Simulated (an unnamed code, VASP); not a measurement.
Ta3N5 in VASP and in the unnamed code

The input POSCAR:

```
Ta3N5
1.0
    1.9405724650     -5.1385182000      0.0000000000
    1.9405724650      5.1385182000      0.0000000000
    0.0000000000      0.0000000000     10.3094477900
Ta N
6 10
Direct
    0.1970116800      0.8029883200      0.2500000000
    0.8667314000      0.1332686000      0.4399350600
    0.1332686000      0.8667314000      0.5600649400
    0.1332686000      0.8667314000      0.9399350600
    0.8029883200      0.1970116800      0.7500000000
    0.8667314000      0.1332686000      0.0600649400
    0.0471147300      0.9528852700      0.3811550300
    0.6919051700      0.3080948300      0.5740857100
    0.3080948300      0.6919051700      0.4259142900
    0.6919051700      0.3080948300      0.9259142900
    0.2367819300      0.7632180700      0.7500000000
    0.3080948300      0.6919051700      0.0740857100
    0.0471147300      0.9528852700      0.1188449700
    0.9528852700      0.0471147300      0.8811550300
    0.7632180700      0.2367819300      0.2500000000
    0.9528852700      0.0471147300      0.6188449700
```

File INCAR.step1:

```
PREC = Accurate
ENCUT = 520
ISMEAR = -1
SIGMA = 0.02
LREAL = Auto
LASPH = T
NELM = 100
NBANDS = 72
GGA = PE
ALGO = Normal
EDIFF = 1E-4
LWAVE = T
LCHARG = F
```

File INCAR.step2:

```
PREC = Accurate
ENCUT = 520
EDIFF = 1E-8
ISMEAR = -1
SIGMA = 0.02
LREAL = Auto
LASPH = T
NELM = 100
ALGO = Normal
ISIF = 2
LWAVE = F
LCHARG = F
METAGGA = R2SCAN
LMIXTAU = T
LEFG = T
NBANDS = 72
ISTART = 1
```

File KPOINTS:

```
Automatic mesh
0
Gamma
  8 8 3
```

Input for the unnamed code:

```yaml
crystal:
  lattice:
    - [1.940572465, -5.1385182, 0.0]
    - [1.940572465, 5.1385182, 0.0]
    - [0.0, 0.0, 10.30944779]
  atoms:
    - { symbol: Ta, position: [0.19701168, 0.80298832, 0.25] }
    - { symbol: Ta, position: [0.8667314, 0.1332686, 0.43993506] }
    - { symbol: Ta, position: [0.1332686, 0.8667314, 0.56006494] }
    - { symbol: Ta, position: [0.1332686, 0.8667314, 0.93993506] }
    - { symbol: Ta, position: [0.80298832, 0.19701168, 0.75] }
    - { symbol: Ta, position: [0.8667314, 0.1332686, 0.06006494] }
    - { symbol: "N", position: [0.04711473, 0.95288527, 0.38115503] }
    - { symbol: "N", position: [0.69190517, 0.30809483, 0.57408571] }
    - { symbol: "N", position: [0.30809483, 0.69190517, 0.42591429] }
    - { symbol: "N", position: [0.69190517, 0.30809483, 0.92591429] }
    - { symbol: "N", position: [0.23678193, 0.76321807, 0.75] }
    - { symbol: "N", position: [0.30809483, 0.69190517, 0.07408571] }
    - { symbol: "N", position: [0.04711473, 0.95288527, 0.11884497] }
    - { symbol: "N", position: [0.95288527, 0.04711473, 0.88115503] }
    - { symbol: "N", position: [0.76321807, 0.23678193, 0.25] }
    - { symbol: "N", position: [0.95288527, 0.04711473, 0.61884497] }
kpoints:
  mp_grid: { grid: [8, 8, 3] }
scf:
  occupations: { method: fermi_dirac, width: 0.02 }
hamiltonian:
  xc: r2scan
  pseudopotentials: { kind: paw, frozen_core: stored }
output:
  forces: true
  stress: true
  populations: true
  efg: { quadrupole_moments_barn: { Ta: 3.17, "N": 0.02044 } }
  write_density: true
  write_potential: true
  elf: true
  volumetric_format: npy
```

Alike in both runs: task electric field gradients; functional r2SCAN; k mesh 8 × 8 × 3; occupations fermi-dirac, width 0.02 eV; no spin polarisation.

|  | VASP | unnamed code |
| --- | --- | --- |
| version | VASP 6.6.1 | unnamed code |
| potentials or method | VASP PAW PBE potentials, release 64 (Ta_pv, N) | plane-wave PAW, scalar-relativistic |
| plane-wave cutoff (eV) | 520 | 500 |
| valence electrons in the cell | 116 | 128 |

|  | VASP | unnamed code | unnamed code less VASP |
| --- | --- | --- | --- |
| gap on the k mesh at the Fermi level (eV) | 1.59 | 1.60 | +0.009 |
| pressure (GPa) | -0.1 | -1.7 | -1.59 |
| rms of the force components (eV/Å) | 0.006 | 0.025 | +0.0197 |
| size of Vzz on the site where it differs most (V/Å²) | 94.5 | 97.8 | +3.25 |

VASP's potentials were made for PBE, not for r2SCAN. Atom by atom the forces differ by 0.024 eV/Å (rms over components). With one functional, cell and mesh, what is left measures potentials, basis and numerics. VASP's potentials hold 116 valence electrons a cell and the unnamed code's 128, so a difference there can come from the potentials and not from the codes.

Neither program's run includes spin-orbit coupling.

Cost of the runs:

- unnamed code: 61 s of wall time on 1 thread of an Intel Xeon 6975P-C (Granite Rapids), started by `dft run input.yaml --threads 1 --pin off --max-ram 3072MiB --backend cpu --events-out ev --progress --plain --runs-dir out`.

Each time is that of a single run on a shared host, so it is rough. A run may also have computed things that aren't shown. The unnamed code was a development build.
